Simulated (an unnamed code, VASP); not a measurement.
## One calculation of HfB2, two programs

```
Hf B
1.0
     3.14000   -0.04710   -0.04710
    -1.61079    2.74287   -0.01724
    -0.05220   -0.05220    3.48000
Hf B
1 2
Cartesian
  0.0000 0.0000 0.0000
  -0.0533 1.7868 1.7128
  1.5303 0.8568 1.7029
```

Change from the starting cell: equal xy, yz and zx shear strains of -3 %, crystal datasets.

Alike in both runs: task electric field gradients; functional PBEsol; k mesh 13 × 13 × 11; occupations fermi-dirac, width 0.05 eV; no spin polarisation.

|  | VASP | unnamed code |
| --- | --- | --- |
| version | VASP 6.6.1 | unnamed code |
| potentials or method | VASP PAW PBE potentials, release 64 (Hf_pv, B), cutoff 520 eV | all-electron PAW with datasets made for the crystal, scalar-relativistic |

The unnamed code gave:

```
pressure (GPa)                                                : -3.5
traceless stress, the component that is largest in VASP (GPa) : 8.38
rms of the force components (eV/Å)                            : 0.021
size of Vzz on the site where it differs most (V/Å²)          : 155.4
```

**Question.** What did VASP give for the same quantities?

**Answer.** Pressure (GPa): -3.6; traceless stress, the component that is largest in VASP (GPa): 8.43; rms of the force components (eV/Å): 0.020; size of Vzz on the site where it differs most (V/Å²): 120.1.

VASP's potentials were made for PBE, not for PBEsol. Atom by atom the forces differ by 0.001 eV/Å (rms over components). The unnamed code ran all-electron here, and VASP with PAW potentials.

Spin-orbit coupling is off throughout.

Cost of the runs:

|  | VASP | unnamed code |
| --- | --- | --- |
| wall time | not given | 103 s |
| run on | 1 core | 1 thread |
| processor | Intel Xeon Platinum 8259CL (Skylake/Cascade Lake) | Intel Xeon 6975P-C (Granite Rapids) |
| launch command | `mpirun -np 1 vasp_std > vasp.out` | `dft run input.yaml --threads 1 --pin off --max-ram 6144MiB --backend cpu --events-out ev --progress --plain --runs-dir out` |

Each time is that of a single run on a shared host, so it is rough. A time includes anything else that the run computed. The unnamed code was a development build. These times show the scale of the cost.
